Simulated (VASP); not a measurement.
**MoS2: single point with PBEsol**

The system is MoS2, a slab with vacuum.

```
S Mo
1.0
     3.14066    0.00000    0.00000
    -1.57033    2.71989    0.00000
     0.00000    0.00000   25.47206
S Mo
2 1
Direct
  0.66667 0.33333 0.57558
  0.66667 0.33333 0.69895
  0.33333 0.66667 0.63774
```

```yaml
Program: VASP 6.6.1
Task: single point
Functional: PBEsol
Potentials_or_basis: VASP PAW PBE potentials, release 64 (S, Mo_sv)
Cutoff: 400 eV
k_mesh: 12 × 12 × 1
Occupations: gaussian, width 0.04 eV
Spin: no spin polarisation
Dipole_correction: yes
Further_INCAR_settings: ALGO = Normal; EDIFF = 1e-06; NBANDS = 20; NELMDL = -8
```

```json
{
  "Largest force": "0.424 eV/Å",
  "Band gap on the k mesh": "1.83 eV"
}
```

Forces on the atoms (eV/Å):
```
S    0.000  0.000  0.424
S    0.000  0.000 -0.053
Mo   0.000  0.000 -0.371
```

Levels at points of the mesh, in eV from the valence-band top:
```csv
k point,band 9,band 10,band 11,band 12,band 13,band 14,band 15,band 16,band 17,band 18
"(0.00, 0.00, 0.00)",-2.56,-1.90,-1.41,-1.41,-0.14,2.87,2.87,3.13,3.13,5.49
"(0.50, 0.00, 0.00)",-4.16,-3.15,-1.98,-0.86,-0.67,2.41,2.90,3.92,4.42,6.19
```

Wall time 57 s on 1 thread of Intel Xeon 8481C, with other jobs on the host, peak memory 0.26 GiB.

Caveat: the PAW data sets were made with another functional, which shifts forces and pressure a little.
